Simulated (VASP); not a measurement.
**WSe2: single point with PBEsol+D3(BJ)**

The system is WSe2, a slab with vacuum.

```
Se W
1.0
     3.34444    0.00000    0.00000
    -1.67222    2.89637    0.00000
     0.00000    0.00000   25.04000
Se W
2 1
Cartesian
  1.6722 0.9655 7.7566
  1.6722 0.9655 11.0343
  0.0000 1.9309 9.3984
```

* Program: VASP 6.6.1
* Task: single point
* Functional: PBEsol
* Dispersion: D3(BJ)
* Potentials or basis: VASP PAW PBE potentials, release 64 (Se, W_sv)
* Cutoff: 400 eV
* k mesh: 12 × 12 × 1
* Occupations: gaussian, width 0.04 eV
* Spin: no spin polarisation

```json
{
  "Largest force": "0.154 eV/Å",
  "Band gap on the k mesh": "1.39 eV",
  "Dispersion energy per atom": "-0.275 eV"
}
```

Forces in eV/Å, atoms in the order of the input:
```
Se   0.000  0.000 -0.070
Se   0.000  0.000  0.154
W    0.000  0.000 -0.084
```

Levels at points of the mesh, in eV from the valence-band top:
| k point | band 9 | band 10 | band 11 | band 12 | band 13 | band 14 | band 15 | band 16 | band 17 | band 18 |
| --- | --- | --- | --- | --- | --- | --- | --- | --- | --- | --- |
| (0.00, 0.00, 0.00) | -2.51 | -1.92 | -1.36 | -1.36 | -0.11 | 2.90 | 2.90 | 3.16 | 3.16 | 4.30 |
| (0.50, 0.00, 0.00) | -4.14 | -3.06 | -1.93 | -1.05 | -0.92 | 2.26 | 2.67 | 3.75 | 4.35 | 4.49 |

Wall time 110 s on 1 thread of Intel Xeon 8481C, with other jobs on the host, peak memory 0.33 GiB.

Caveat: the PAW data sets were made with another functional, which shifts forces and pressure a little; spin-orbit coupling is left out, which moves the levels of the heavy elements.
